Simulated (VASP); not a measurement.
# SnGeH6 (P4/mmm) in VASP: settings compared

SnGeH6 is run at these levels: PBEsol, r2SCAN+rVV10; tasks: single point, relaxation of cell and atoms.

Program: VASP 6.6.1. These are calculated values, not measurements. Logs are shortened: lines on timing, memory, paths and dates and some standing lists are left out, and cuts for length are marked.

## (1) The cell of the first run

Symmetry: P4/mmm, No. 123, tetragonal system. The conventional cell has a = 3.259 Å, b = 3.259 Å, c = 6.059 Å, α = 90.00°, β = 90.00°, γ = 90.00°. Within 3.1 Å of Sn (site symmetry 4/mmm) lie 12 H at 2.30 to 2.46 Å and 2 Ge at 3.03 Å. Ge (site symmetry 4/mmm) has 12 H at 2.02 to 2.30 Å within 2.7 Å. H (site symmetry 4/mmm) has 8 H at 2.02 Å and 4 Ge at 2.30 Å within 2.7 Å. H (site symmetry 4/mmm) has 4 Sn at 2.30 Å and 10 H at 2.46 to 3.03 Å within 3.1 Å. H (site symmetry 2mm) has 2 Ge at 2.02 Å and 9 H at 2.02 to 2.46 Å and 2 Sn at 2.46 Å within 2.7 Å.

## (2) Single point, PBEsol

The input, INCAR:

```
SYSTEM = SnGeH6
ALGO     = Normal         ! electronic algorithm
EDIFF    = 1E-6           ! SCF threshold, eV
ENCUT    = 520            ! plane-wave cutoff, eV
GGA      = PS             ! functional
ISIF     = 2              ! what is computed and relaxed
ISMEAR   = -1             ! smearing method
LASPH    = .TRUE.         ! aspherical terms in the spheres
LCHARG   = .TRUE.         ! write CHGCAR
LELF     = .TRUE.         ! ELF
LREAL    = .FALSE.        ! projectors in reciprocal space
LVHAR    = .TRUE.       
LWAVE    = .FALSE.        ! write WAVECAR
NBANDS   = 27             ! bands
NELM     = 80             ! most SCF steps
PREC     = Accurate       ! precision mode
SIGMA    = 0.03           ! smearing width, eV
```

The input, KPOINTS:

```
k-points
0
G
  6 6 4
  0 0 0
```

The input, POSCAR:

```
SnGeH6
1.0
    3.2588595956      0.0000000000      0.0000000000
    0.0000000000      3.2588595956      0.0000000000
    0.0000000000      0.0000000000      6.0592774673
Sn Ge H
1 1 6
Direct
    0.0000000000      0.0000000000      0.5000000000
    0.0000000000      0.0000000000      0.0000000000
    0.5000000000      0.5000000000      0.0000000000
    0.5000000000      0.5000000000      0.5000000000
    0.5000000000      0.0000000000      0.1961652092
    0.5000000000      0.0000000000      0.8038347908
    0.0000000000      0.5000000000      0.1961652092
    0.0000000000      0.5000000000      0.8038347908
```

Potentials or basis: VASP PAW PBE potentials, release 64 (Sn_d, Ge_d, H).

On the command line:

```console
> cat potpaw_PBE.64/Sn_d/POTCAR potpaw_PBE.64/Ge_d/POTCAR potpaw_PBE.64/H/POTCAR > POTCAR
> mpirun -np 1 vasp_std > vasp.out
```

OUTCAR:

```text
SYSTEM = SnGeH6
   EDIFF = 1E-6
   ENCUT = 520
   GGA = PS
   ISIF = 2
   ISMEAR = -1
   LASPH = .TRUE.
   LREAL = .FALSE.
   NELM = 80
   PREC = Accurate

 ion  position               nearest neighbor table
   1  0.000  0.000  0.500-   4 2.30   4 2.30   4 2.30   4 2.30   2 3.03   2 3.03
   2  0.000  0.000  0.000-   1 3.03   1 3.03
   3  0.500  0.500  0.000-
   4  0.500  0.500  0.500-   1 2.30   1 2.30   1 2.30   1 2.30
   5  0.500  0.000  0.196-
   6  0.500  0.000  0.804-
   7  0.000  0.500  0.196-
   8  0.000  0.500  0.804-

  LATTYP: Found a simple tetragonal cell.
 ALAT       =     3.2588595956
 C/A-ratio  =     1.8593244936

  Lattice vectors:

 A1 = (   3.2588595956,   0.0000000000,   0.0000000000)
 A2 = (   0.0000000000,   3.2588595956,   0.0000000000)
 A3 = (   0.0000000000,   0.0000000000,   6.0592774673)

Analysis of symmetry for initial positions (statically):
=====================================================================
 Subroutine PRICEL returns:
 Original cell was already a primitive cell.

 Routine SETGRP: Setting up the symmetry group for a
 simple tetragonal supercell.

 Subroutine GETGRP returns: Found 16 space group operations
 (whereof 16 operations were pure point group operations)
 out of a pool of 16 trial point group operations.

The static configuration has the point symmetry D_4h.

Analysis of symmetry for dynamics (positions and initial velocities):
=====================================================================
 Subroutine PRICEL returns:
 Original cell was already a primitive cell.

 Routine SETGRP: Setting up the symmetry group for a
 simple tetragonal supercell.

 Subroutine GETGRP returns: Found 16 space group operations
 (whereof 16 operations were pure point group operations)
 out of a pool of 16 trial point group operations.

The dynamic configuration has the point symmetry D_4h.

 Subroutine INISYM returns: Found 16 space group operations
 (whereof 16 operations are pure point group operations),
 and found     1 'primitive' translations

----------------------------------------------------------------------------------------
[... 98 lines left out ...]
   ICHARG =      2    charge: 1-file 2-atom 10-const
   ISPIN  =      1    spin polarized calculation?
   LNONCOLLINEAR =      F non collinear calculations
   LSORBIT =      F    spin-orbit coupling
   LASPH  =      T    aspherical Exc in radial PAW
   ENCUT  =  520.0 eV  38.22 Ry    6.18 a.u.   6.06  6.06 11.27*2*pi/ulx,y,z
   NELM   =     80;   NELMIN=  2; NELMDL= -5     # of ELM steps
   EDIFF  = 0.1E-05   stopping-criterion for ELM
   LREAL  =      F    real-space projection
   EDIFFG = 0.1E-04   stopping-criterion for IOM
   NSW    =      0    number of steps for IOM
   IBRION =     -1    ionic relax: 0-MD 1-quasi-New 2-CG
   NFREE  =      0    steps in history (QN), initial steepest desc. (CG)
   ISIF   =      2    stress and relaxation
   ISYM   =      2    0-nonsym 1-usesym 2-fastsym
   POTIM  = 0.5000    time-step for ionic-motion
   TEBEG  =    0.0;   TEEND  =   0.0 temperature during run
   PSTRESS=    0.0 pullay stress
   NELECT =      34.0000    total number of electrons
   NUPDOWN=      -1.0000    fix difference up-down
   EMIN   =  10.00;   EMAX   =-10.00  energy-range for DOS
   EFERMI =   0.00;   METHOD = LEGACY
   ISMEAR =    -1;   SIGMA  =   0.03  broadening in eV -4-tet -1-fermi 0-gaus
   EFERMI_NEDOS =   21; number of points for ismear=-14 and -15
   IALGO  =     38    algorithm
   IMIX   =      4    mixing-type and parameters
     AMIX     =   0.40;   BMIX     =  1.00
     AMIX_MAG =   1.60;   BMIX_MAG =  1.00
  volume/ion in A,a.u.               =       8.04        54.28
  Fermi-wavevector in a.u.,A,eV,Ry     =   1.323479  2.501013 23.831923  1.751597
  Thomas-Fermi vector in A             =   2.453084
   LORBIT       =      0    0 simple, 1 ext, 2 COOP (PROOUT), +10 PAW based schemes
   GGA     = PS    functional components
   LHFCALC =     F    Hartree Fock is set to
   AEXX    =    0.0000 exact exchange contribution
   IVDW    =     0    specifies the selected vdW correction
   LEPSILON=     F    determine dielectric tensor
   LRPA    =     F    only Hartree local field effects (RPA)
 non-spin polarized calculation
  energy-cutoff  :      520.00
  volume of cell :       64.35
 maximum number of plane-waves:      1752
   NGX = 13   NGY = 13   NGZ = 23

 number of electron      33.9999982 magnetization

 Free energy of the ion-electron system (eV)
  ---------------------------------------------------
  ext. energy  EPLUGINS =         0.00000000
  ---------------------------------------------------
  free energy    TOTEN  =       -23.24837639 eV

  energy without entropy =      -23.24542682  energy(sigma->0) =      -23.24690161

 E-fermi :   5.5064     XC(G=0): -10.9022

 val. band max:        5.4754317063   @ k =   0.1667   0.0000   0.2500
 cond. band min:       5.5639877192   @ k =   0.5000   0.5000   0.2500
 fundamental gap:      0.0885560128
 Fermi energy:         5.5064340554

 k-point     1 :       0.0000    0.0000    0.0000
  band No.  band energies     occupation
      1     -19.0413      2.00000
      2     -19.0157      2.00000
      3     -18.9900      2.00000
      4     -18.9900      2.00000
      5     -18.9740      2.00000
      6     -15.9332      2.00000
[... 709 lines left out ...]
     26      16.2678      0.00000
     27      18.5428      0.00000

 [... further k-points ...]
[... 5 lines left out ...]
  --------------------------------------------------------------------------------------
  -------------------------------------------------------------------------------------
  Total       -0.0711256     -0.0711256     -0.0623268      0.0000000      0.0000000      0.0000000
  in kB       -1.7708611     -1.7708611     -1.5517918      0.0000000      0.0000000      0.0000000
  external PRESSURE =      -1.6978380 kB  Pullay stress =       0.0000000 kB

 VOLUME and BASIS-vectors are now :
 -----------------------------------------------------------------------------
  energy-cutoff  :      520.00
  volume of cell :       64.35
      direct lattice vectors                 reciprocal lattice vectors
     3.258859596  0.000000000  0.000000000     0.306855810  0.000000000  0.000000000
     0.000000000  3.258859596  0.000000000     0.000000000  0.306855810  0.000000000
     0.000000000  0.000000000  6.059277467     0.000000000  0.000000000  0.165036179

 POSITION                                       TOTAL-FORCE (eV/Angst)
 -----------------------------------------------------------------------------------
      0.00000      0.00000      3.02964        -0.000000      0.000000      0.000000
      0.00000      0.00000      0.00000        -0.000000      0.000000      0.000000
      1.62943      1.62943      0.00000        -0.000000      0.000000      0.000000
      1.62943      1.62943      3.02964        -0.000000      0.000000      0.000000
      1.62943      0.00000      1.18862        -0.000000      0.000000      0.000681
      1.62943      0.00000      4.87066         0.000000      0.000000     -0.000681
      0.00000      1.62943      1.18862        -0.000000     -0.000000      0.000681
      0.00000      1.62943      4.87066         0.000000     -0.000000     -0.000681
 -----------------------------------------------------------------------------------
    total drift:                                0.000000      0.000000      0.000000

  FREE ENERGIE OF THE ION-ELECTRON SYSTEM (eV)
  ---------------------------------------------------
  free  energy   TOTEN  =       -23.2483763939 eV

  energy  without entropy=      -23.2454268179  energy(sigma->0) =      -23.24690161
```

OSZICAR:

```text
N       E                     dE             d eps       ncg     rms          rms(c)
DAV:   1     0.255577195051E+03    0.25558E+03   -0.16362E+04  1878   0.250E+03
DAV:   2     0.165307977159E+02   -0.23905E+03   -0.22791E+03  1628   0.586E+02
DAV:   3    -0.222952012878E+02   -0.38826E+02   -0.38130E+02  1838   0.146E+02
DAV:   4    -0.237962008639E+02   -0.15010E+01   -0.14971E+01  1884   0.310E+01
DAV:   5    -0.238264402327E+02   -0.30239E-01   -0.30236E-01  1921   0.487E+00    0.433E+00
DAV:   6    -0.233181866740E+02    0.50825E+00   -0.45837E-01  2173   0.731E+00    0.202E+00
DAV:   7    -0.232507169606E+02    0.67470E-01   -0.20987E-01  2213   0.267E+00    0.541E-01
DAV:   8    -0.232487498909E+02    0.19671E-02   -0.22366E-02  1771   0.105E+00    0.234E-01
DAV:   9    -0.232483605636E+02    0.38933E-03   -0.12717E-03  2196   0.468E-01    0.596E-02
DAV:  10    -0.232483759044E+02   -0.15341E-04   -0.10184E-04  2117   0.958E-02    0.204E-02
DAV:  11    -0.232483757804E+02    0.12397E-06   -0.20589E-05  2150   0.611E-02    0.797E-03
DAV:  12    -0.232483763939E+02   -0.61347E-06   -0.26062E-06  1568   0.229E-02
   1 F= -.23248376E+02 E0= -.23246902E+02  d E =-.294958E-02
```

Run time: 40 s. Hardware: 1 thread of Intel Xeon Platinum 8488C (Sapphire Rapids), shared host; peak memory 0.2 GiB.

Results:

* Free energy: -23.2484 eV
* Pressure: -0.2 GPa
* Band gap on the k mesh: zero (bands 17 and 18 overlap by 4.91 eV)

Caveat: the PAW data sets were made with another functional, which shifts forces and pressure a little; spin-orbit coupling is left out, which moves the levels of the heavy elements.

## (3) Single point, r2SCAN+rVV10

This run uses another cell than the first one, of 8.08 Å³/atom.

The input, POSCAR:

```
SnGeH6
1.0
    3.2453899339      0.0000000000      0.0000000000
    0.0000000000      3.2453899339      0.0000000000
    0.0000000000      0.0000000000      6.1370282756
Sn Ge H
1 1 6
Direct
    0.0000000000      0.0000000000      0.5000000000
    0.0000000000      0.0000000000      0.0000000000
    0.5000000000      0.5000000000      0.0000000000
    0.5000000000      0.5000000000      0.5000000000
    0.5000000000      0.0000000000      0.1896754803
    0.5000000000      0.0000000000      0.8103245197
    0.0000000000      0.5000000000      0.1896754803
    0.0000000000      0.5000000000      0.8103245197
```

The input, INCAR.step1:

```
SYSTEM = SnGeH6
PREC     = Accurate       ! precision mode
ENCUT    = 520            ! plane-wave cutoff, eV
ISMEAR   = -1             ! smearing method
SIGMA    = 0.03           ! smearing width, eV
LREAL    = .False.        ! projectors in reciprocal space
LASPH    = .True.         ! aspherical terms in the spheres
NELM     = 100            ! most SCF steps
NBANDS   = 27             ! bands
GGA      = PE             ! functional
ALGO     = Normal         ! electronic algorithm
EDIFF    = 1E-4           ! SCF threshold, eV
LWAVE    = .True.         ! write WAVECAR
LCHARG   = .False.        ! write CHGCAR
```

The input, INCAR.step2:

```
SYSTEM = SnGeH6
PREC     = Accurate       ! precision mode
ENCUT    = 520            ! plane-wave cutoff, eV
EDIFF    = 1E-6           ! SCF threshold, eV
ISMEAR   = -1             ! smearing method
SIGMA    = 0.03           ! smearing width, eV
LREAL    = .False.        ! projectors in reciprocal space
LASPH    = .True.         ! aspherical terms in the spheres
NELM     = 100            ! most SCF steps
ALGO     = Normal         ! electronic algorithm
ISIF     = 2              ! what is computed and relaxed
LWAVE    = .False.        ! write WAVECAR
LCHARG   = .False.        ! write CHGCAR
METAGGA  = R2SCAN         ! meta-GGA
LMIXTAU  = .True.       
LUSE_VDW = .True.       
IVDW_NL  = 2            
BPARAM   = 11.95        
CPARAM   = 0.0093       
NBANDS   = 27             ! bands
ISTART   = 1
```

The input, KPOINTS:

```
regular mesh
0
Gamma
  8 8 6
  0 0 0
```

Potentials or basis: VASP PAW PBE potentials, release 64 (Sn_d, Ge_d, H).

On the command line:

```console
> cat potpaw_PBE.64/Sn_d/POTCAR potpaw_PBE.64/Ge_d/POTCAR potpaw_PBE.64/H/POTCAR > POTCAR
> cp INCAR.step1 INCAR
> mpirun -np 1 vasp_std > vasp.out
> cp INCAR.step2 INCAR
> mpirun -np 1 vasp_std > vasp.out
```

Wall time 3.1 min (1 thread of Intel Xeon Platinum 8488C (Sapphire Rapids), shared host); peak memory 0.36 GiB.

Results (log left out):

| Property | Result |
| --- | --- |
| Free energy | -51.2281 eV |
| Pressure | -0.2 GPa |
| Largest force | 0.014 eV/Å |
| Band gap on the k mesh | zero (bands 17 and 18 overlap by 5.63 eV) |

Forces on the atoms (eV/Å):
```
Sn   0.000  0.000  0.000
Ge   0.000  0.000  0.000
H    0.000  0.000  0.000
H    0.000  0.000  0.000
H    0.000  0.000 -0.014
H    0.000  0.000  0.014
H    0.000  0.000 -0.014
H    0.000  0.000  0.014
```

Stress tensor (GPa, compression positive):
```
-0.43  0.00  0.00
 0.00 -0.43  0.00
 0.00  0.00  0.21
```

Levels at points of the mesh, in eV from the Fermi level:
```csv
k point,band 14,band 15,band 16,band 17,band 18,band 19,band 20,band 21
"(0.00, 0.00, 0.00)",-0.96,0.50,0.95,2.25,2.25,2.67,3.58,4.42
"(0.50, 0.00, 0.00)",-6.12,-6.00,-3.48,1.47,3.18,4.08,5.39,6.32
"(0.50, 0.50, 0.00)",-3.94,-3.19,-2.66,-2.47,-2.47,-1.71,-1.29,-1.29
"(0.00, 0.00, 0.50)",-2.41,-0.90,0.79,1.45,2.61,2.68,2.68,4.28
"(0.50, 0.00, 0.50)",-7.43,-2.03,-1.75,0.34,0.98,4.22,4.40,5.82
"(0.50, 0.50, 0.50)",-4.98,-4.30,-4.30,-3.39,-3.38,1.49,1.49,2.46
```

Caveat: the PAW data sets were made with another functional, which shifts forces and pressure a little; spin-orbit coupling is left out, which moves the levels of the heavy elements.

(Continued in part 2 of 2.)

The gap in the log of VASP goes by the Fermi energy; the results here count the filled bands.